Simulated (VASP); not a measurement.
KBr: single point with LDA

The system is KBr.

```
K Br
1.0
     0.00000    3.68830    3.68830
     3.68830    0.00000    3.68830
     3.68830    3.68830    0.00000
K Br
1 1
Cartesian
  0.0000 0.0000 0.0000
  1.8441 1.8441 1.8441
```

```yaml
Program: VASP 6.6.1
Task: single point
Functional: LDA
Potentials_or_basis: VASP PAW LDA potentials, release 64 (K_sv, Br)
Cutoff: 520 eV
k_mesh: 6 × 6 × 6
Occupations: gaussian, width 0.01 eV
Spin: no spin polarisation
```

```
Pressure               : -1.0 GPa
Band gap on the k mesh : 3.99 eV (least direct gap 4.01 eV)
```

Levels at points of the mesh, in eV from the valence-band top:
```
           k point  band 6  band 7  band 8  band 9  band 10  band 11
(0.00, 0.00, 0.00)   -0.02   -0.02   -0.02    3.99     8.43     8.43
(0.50, 0.00, 0.00)   -0.42    0.00    0.00    6.26     6.72     7.99
(0.50, 0.50, 0.00)   -0.46   -0.02   -0.02    5.82     6.93     8.67
```

Run time: 28 s on 1 thread of Intel(R) Xeon(R) Platinum 8488C (Sapphire Rapids), on a shared host, peak memory 0.19 GiB.

Caveat: the structure was generated, so it needn't be the stable form of KBr. A k mesh can miss the band edges.
